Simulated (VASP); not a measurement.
# Sr2Li3Mo (P-3m1) in VASP: single point with PBE

Aim: the single point of Sr2Li3Mo with PBE.

Program: VASP 6.6.1. These are calculated values, not measurements. Logs are shortened: lines on timing, memory, paths and dates and some standing lists are left out, and cuts for length are marked.

## Step 1: The cell of the first run

It takes space group P-3m1 (No. 164, trigonal). Conventional cell: a = 5.033 Å, b = 5.033 Å, c = 11.643 Å, α = 90.00°, β = 90.00°, γ = 120.00°. Li (site symmetry 3m) has 1 Mo at 2.84 Å and 1 Li at 2.98 Å and 3 Sr at 3.28 Å within 3.7 Å. Li (site symmetry -3m) has 2 Li at 2.98 Å within 3.9 Å. Sr (site symmetry 3m) has 3 Mo at 3.19 Å and 3 Li at 3.28 Å and 3 Sr at 3.91 Å within 4.2 Å. Mo (site symmetry -3m) has 2 Li at 2.84 Å and 6 Sr at 3.19 Å within 3.7 Å.

The cell was generated, and may not be a known phase.

## Step 2: Single point, PBE, collinear spin

Input file INCAR:

```
SYSTEM = Sr2Li3Mo
  PREC = Accurate
  ENCUT = 1000
  EDIFF = 1E-6
  ISMEAR = 0
  SIGMA = 0.1
  LREAL = .False.
  LASPH = .True.
  NELM = 300
  ALGO = All
  ISIF = 2
  LWAVE = .False.
  LCHARG = .False.
  ISPIN = 2
  MAGMOM = 0 0 0 0 0 1
  LORBIT = 11
  LMAXMIX = 4
  GGA = PE
  NBANDS = 34
  GGA_COMPAT = .False.
  ISEARCH = 1
  KPAR = 4
```

Input file KPOINTS:

```
Automatic mesh
0
Gamma
  6 6 2
  0 0 0
```

Input file POSCAR:

```
Sr2Li3Mo
1.0
    5.0325786348      0.0000000000      0.0000000000
   -2.5162893174      4.3583409443      0.0000000000
    0.0000000000      0.0000000000     11.6427676969
Li Sr Mo
3 2 1
Direct
    0.0000000000      0.0000000000      0.2561024717
    0.0000000000      0.0000000000      0.7438975283
    0.0000000000      0.0000000000      0.0000000000
    0.3333333333      0.6666666667      0.6124229223
    0.6666666667      0.3333333333      0.3875770777
    0.0000000000      0.0000000000      0.5000000000
```

Potentials or basis: VASP PAW PBE potentials, release 64 (Li_sv, Sr_sv, Mo_sv).

On the command line:

```
cat potpaw_PBE.64/Li_sv/POTCAR potpaw_PBE.64/Sr_sv/POTCAR potpaw_PBE.64/Mo_sv/POTCAR > POTCAR
mpirun -np 4 vasp_std > vasp.out
```

OUTCAR:

```text
SYSTEM = Sr2Li3Mo
   PREC = Accurate
   ENCUT = 1000
   EDIFF = 1E-6
   ISMEAR = 0
   LREAL = .False.
   LASPH = .True.
   NELM = 300
   ISIF = 2
   ISPIN = 2
   LORBIT = 11
   GGA = PE

 ion  position               nearest neighbor table
   1  0.000  0.000  0.256-   6 2.84   5 3.28   5 3.28   5 3.28
   2  0.000  0.000  0.744-   6 2.84   4 3.28   4 3.28   4 3.28
   3  0.000  0.000  0.000-
   4  0.333  0.667  0.612-   6 3.19   6 3.19   6 3.19   2 3.28   2 3.28   2 3.28   5 3.91   5 3.91
                             5 3.91
   5  0.667  0.333  0.388-   6 3.19   6 3.19   6 3.19   1 3.28   1 3.28   1 3.28   4 3.91   4 3.91
                             4 3.91
   6  0.000  0.000  0.500-   1 2.84   2 2.84   4 3.19   5 3.19   5 3.19   4 3.19   5 3.19   4 3.19

  LATTYP: Found a hexagonal cell.
 ALAT       =     5.0325786348
 C/A-ratio  =     2.3134795384

  Lattice vectors:

 A1 = (   5.0325786348,   0.0000000000,   0.0000000000)
 A2 = (  -2.5162893174,   4.3583409443,   0.0000000000)
 A3 = (   0.0000000000,   0.0000000000,  11.6427676969)

Analysis of symmetry for initial positions (statically):
=====================================================================
 Subroutine PRICEL returns:
 Original cell was already a primitive cell.

 Routine SETGRP: Setting up the symmetry group for a
 hexagonal supercell.

 Subroutine GETGRP returns: Found 12 space group operations
 (whereof 12 operations were pure point group operations)
 out of a pool of 24 trial point group operations.

The static configuration has the point symmetry D_3d.

Analysis of symmetry for dynamics (positions and initial velocities):
=====================================================================
 Subroutine PRICEL returns:
 Original cell was already a primitive cell.

 Routine SETGRP: Setting up the symmetry group for a
 hexagonal supercell.

 Subroutine GETGRP returns: Found 12 space group operations
 (whereof 12 operations were pure point group operations)
 out of a pool of 24 trial point group operations.

The dynamic configuration has the point symmetry D_3d.

Analysis of structural, dynamic, and magnetic symmetry:
=====================================================================
 Subroutine PRICEL returns:
 Original cell was already a primitive cell.

 Routine SETGRP: Setting up the symmetry group for a
 hexagonal supercell.

 Subroutine GETGRP returns: Found 12 space group operations
 (whereof 12 operations were pure point group operations)
 out of a pool of 24 trial point group operations.

The overall configuration has the point symmetry D_3d.

 Subroutine INISYM returns: Found 12 space group operations
 (whereof 12 operations are pure point group operations),
 and found     1 'primitive' translations

----------------------------------------------------------------------------------------

                                     Primitive cell

  volume of cell :     255.3689

  direct lattice vectors                    reciprocal lattice vectors
     5.032578635  0.000000000  0.000000000     0.198705291  0.114722553  0.000000000
    -2.516289317  4.358340944  0.000000000     0.000000000  0.229445106  0.000000000
     0.000000000  0.000000000 11.642767697     0.000000000  0.000000000  0.085890230

  length of vectors
     5.032578635  5.032578635 11.642767697     0.229445106  0.229445106  0.085890230

  position of ions in fractional coordinates (direct lattice)
     0.000000000  0.000000000  0.256102472
     0.000000000  0.000000000  0.743897528
     0.000000000  0.000000000  0.000000000
     0.333333333  0.666666667  0.612422922
     0.666666667  0.333333333  0.387577078
     0.000000000  0.000000000  0.500000000

  ion indices of the primitive-cell ions
   primitive index   ion index
                 1           1
                 2           2
                 3           3
                 4           4
                 5           5
                 6           6

----------------------------------------------------------------------------------------

 KPOINTS: Automatic mesh

[... 35 lines left out ...]
  0.166667  0.166667  0.500000      6.000000
  0.333333  0.166667  0.500000     12.000000
  0.333333  0.333333  0.500000      2.000000
   k-points           NKPTS =     14   k-points in BZ     NKDIM =     14   number of bands    NBANDS=     34
   number of dos      NEDOS =    301   number of ions     NIONS =      6
   total plane-waves  NPLWV = 349920
   dimension x,y,z NGX =    54 NGY =   54 NGZ =  120
   dimension x,y,z NGXF=   108 NGYF=  108 NGZF=  240
   ions per type =               3   2   1
   NGX,Y,Z   is equivalent  to a cutoff of  17.84, 17.84, 17.13 a.u.
   NGXF,Y,Z  is equivalent  to a cutoff of  35.68, 35.68, 34.27 a.u.
 SYSTEM =  Sr2Li3Mo
   PREC   = accura    normal or accurate (medium, high low for compatibility)
   ISTART =      0    job   : 0-new  1-cont  2-samecut
   ICHARG =      2    charge: 1-file 2-atom 10-const
   ISPIN  =      2    spin polarized calculation?
   LNONCOLLINEAR =      F non collinear calculations
   LSORBIT =      F    spin-orbit coupling
   LASPH  =      T    aspherical Exc in radial PAW
   ENCUT  = 1000.0 eV  73.50 Ry    8.57 a.u.  12.98 12.98 30.02*2*pi/ulx,y,z
   NELM   =    300;   NELMIN=  2; NELMDL= -5     # of ELM steps
   EDIFF  = 0.1E-05   stopping-criterion for ELM
   LREAL  =      F    real-space projection
   EDIFFG = 0.1E-04   stopping-criterion for IOM
   NSW    =      0    number of steps for IOM
   IBRION =     -1    ionic relax: 0-MD 1-quasi-New 2-CG
   NFREE  =      0    steps in history (QN), initial steepest desc. (CG)
   ISIF   =      2    stress and relaxation
   ISYM   =      2    0-nonsym 1-usesym 2-fastsym
   POTIM  = 0.5000    time-step for ionic-motion
   TEBEG  =    0.0;   TEEND  =   0.0 temperature during run
   PSTRESS=    0.0 pullay stress
   NELECT =      43.0000    total number of electrons
   NUPDOWN=      -1.0000    fix difference up-down
   EMIN   =  10.00;   EMAX   =-10.00  energy-range for DOS
   EFERMI =   0.00;   METHOD = LEGACY
   ISMEAR =     0;   SIGMA  =   0.10  broadening in eV -4-tet -1-fermi 0-gaus
   EFERMI_NEDOS =   21; number of points for ismear=-14 and -15
   IALGO  =     58    algorithm
   IMIX   =      4    mixing-type and parameters
     AMIX     =   0.40;   BMIX     =  1.00
     AMIX_MAG =   1.60;   BMIX_MAG =  1.00
  volume/ion in A,a.u.               =      42.56       287.22
  Fermi-wavevector in a.u.,A,eV,Ry     =   0.904014  1.708338 11.119234  0.817241
  Thomas-Fermi vector in A             =   2.027409
   LORBIT       =     11    0 simple, 1 ext, 2 COOP (PROOUT), +10 PAW based schemes
   GGA     = PE    functional components
   LHFCALC =     F    Hartree Fock is set to
   AEXX    =    0.0000 exact exchange contribution
   IVDW    =     0    specifies the selected vdW correction
   LEPSILON=     F    determine dielectric tensor
   LRPA    =     F    only Hartree local field effects (RPA)
 spin polarized calculation
 Gauss-broadening in eV      SIGMA  =   0.10
  energy-cutoff  :     1000.00
  volume of cell :      255.37
 maximum number of plane-waves:     18384
 NGX is ok and might be reduce to    54

 number of electron      43.0000001 magnetization       3.0633382

 Free energy of the ion-electron system (eV)
  ---------------------------------------------------
  ext. energy  EPLUGINS =         0.00000000
  ---------------------------------------------------
  free energy    TOTEN  =       -14.28077704 eV

  energy without entropy =      -14.25284471  energy(sigma->0) =      -14.26681087

 E-fermi :   0.4844     XC(G=0):  -6.5772

 val. band max:        0.4796640511   @ k =   0.3333   0.3333   0.5000
 cond. band min:       0.4889143336   @ k =   0.3333   0.0000   0.5000
 fundamental gap:      0.0092502826
 Fermi energy:         0.4843887828

 spin component 1

 k-point     1 :       0.0000    0.0000    0.0000
  band No.  band energies     occupation
      1     -60.3092      1.00000
      2     -47.8297      1.00000
      3     -46.5209      1.00000
      4     -46.5208      1.00000
      5     -34.9939      1.00000
      6     -34.9827      1.00000
[... 493 lines left out ...]
     32       3.5985      0.00000
     33       3.8349      0.00000
 Fermi energy:         0.4843887828

 spin component 2

 k-point     1 :       0.0000    0.0000    0.0000
  band No.  band energies     occupation
      1     -58.7990      1.00000
      2     -47.8267      1.00000
      3     -46.5230      1.00000
      4     -46.5230      1.00000
      5     -34.9747      1.00000
      6     -34.9539      1.00000
[... 493 lines left out ...]
     32       3.7926      0.00000
     33       4.0712      0.00000
 [bands above 33 left out]

------------------------ aborting loop because EDIFF is reached ----------------------------------------

  FORCE on cell =-STRESS in cart. coord.  units (eV):
  Direction    XX          YY          ZZ          XY          YZ          ZX
  --------------------------------------------------------------------------------------
  -------------------------------------------------------------------------------------
  Total        0.7619488      0.7619488      1.5905152     -0.0000000      0.0000000      0.0000000
  in kB        4.7804454      4.7804454      9.9788477     -0.0000000      0.0000000      0.0000000
  external PRESSURE =       6.5132462 kB  Pullay stress =       0.0000000 kB

 VOLUME and BASIS-vectors are now :
 -----------------------------------------------------------------------------
  energy-cutoff  :     1000.00
  volume of cell :      255.37
      direct lattice vectors                 reciprocal lattice vectors
     5.032578635  0.000000000  0.000000000     0.198705291  0.114722553  0.000000000
    -2.516289317  4.358340944  0.000000000     0.000000000  0.229445106  0.000000000
     0.000000000  0.000000000 11.642767697     0.000000000  0.000000000  0.085890230

 POSITION                                       TOTAL-FORCE (eV/Angst)
 -----------------------------------------------------------------------------------
      0.00000      0.00000      2.98174        -0.000000      0.000000     -0.148460
      0.00000      0.00000      8.66103        -0.000000     -0.000000      0.148460
      0.00000      0.00000      0.00000        -0.000000      0.000000      0.000000
     -0.00000      2.90556      7.13030        -0.000000      0.000000      0.289826
      2.51629      1.45278      4.51247         0.000000     -0.000000     -0.289826
      0.00000      0.00000      5.82138        -0.000000      0.000000      0.000000
 -----------------------------------------------------------------------------------
    total drift:                                0.000000     -0.000000     -0.000000

  FREE ENERGIE OF THE ION-ELECTRON SYSTEM (eV)
  ---------------------------------------------------
  free  energy   TOTEN  =       -14.2807770401 eV

  energy  without entropy=      -14.2528425278  energy(sigma->0) =      -14.26680978

 total charge

# of ion       s       p       d       tot
------------------------------------------
    1        2.046   0.034   0.000   2.079
    2        2.046   0.034   0.000   2.079
    3        2.025   0.012   0.000   2.037
    4        2.059   5.721   0.241   8.021
    5        2.059   5.721   0.241   8.021
    6        2.375   5.992   4.018  12.385
--------------------------------------------------
tot         12.609  17.513   4.500  34.622

 magnetization (x)

# of ion       s       p       d       tot
------------------------------------------
    1       -0.001   0.002   0.000   0.000
    2       -0.001   0.002   0.000   0.000
    3        0.000   0.001   0.000   0.001
    4       -0.002   0.013   0.022   0.033
    5       -0.002   0.013   0.022   0.033
    6        0.073   0.019   2.390   2.482
--------------------------------------------------
tot          0.067   0.049   2.434   2.550
```

Wall time 12 min (4 MPI ranks of AMD EPYC 7R43 (Zen 3), shared host); peak memory 1.8 GiB.

What came out:

* Free energy: -14.2808 eV
* Pressure: 0.7 GPa
* Largest force: 0.290 eV/Å
* Net moment: 3.06 μB per cell
* Site moments: Li +0.00; Sr +0.03; Mo +2.48 μB
* Valence electrons inside the program's atomic spheres: Li 2.08, 2.04 (each value once); Sr 8.02; Mo 12.38

Forces in eV/Å, atoms in the order of the input:
```
Li   0.000  0.000 -0.148
Li   0.000  0.000  0.148
Li   0.000  0.000  0.000
Sr   0.000  0.000  0.290
Sr   0.000  0.000 -0.290
Mo   0.000  0.000  0.000
```

Stress tensor (GPa, compression positive):
```
0.48 0.00 0.00
0.00 0.48 0.00
0.00 0.00 1.00
```

Levels at points of the mesh, in eV from the Fermi level:
Spin up:
| k point | band 20 | band 21 | band 22 | band 23 | band 24 | band 25 | band 26 | band 27 |
| --- | --- | --- | --- | --- | --- | --- | --- | --- |
| (0.00, 0.00, 0.00) | -1.24 | -1.18 | -1.18 | -1.05 | 0.19 | 1.31 | 1.31 | 2.41 |
| (0.50, 0.00, 0.00) | -1.00 | -0.96 | -0.70 | -0.07 | -0.01 | 0.77 | 1.07 | 1.46 |
| (0.00, 0.00, 0.50) | -1.18 | -1.18 | -1.11 | -0.65 | -0.35 | 1.32 | 1.32 | 2.47 |
| (0.50, 0.00, 0.50) | -0.99 | -0.94 | -0.70 | -0.30 | 0.33 | 0.71 | 0.77 | 1.80 |
Spin down:
```
           k point  band 16  band 17  band 18  band 19  band 20  band 21  band 22  band 23  band 24  band 25
(0.00, 0.00, 0.00)    -3.14    -1.53    -1.32    -0.17    -0.17     0.01     0.32     0.69     0.69     1.69
(0.50, 0.00, 0.00)    -1.33    -0.89    -0.65    -0.42    -0.02     0.13     0.59     0.67     0.82     0.83
(0.00, 0.00, 0.50)    -3.11    -1.89    -0.53    -0.35    -0.18    -0.18     0.13     0.69     0.69     1.70
(0.50, 0.00, 0.50)    -1.32    -0.84    -0.67    -0.43    -0.28     0.38     0.66     0.77     0.83     0.95
```
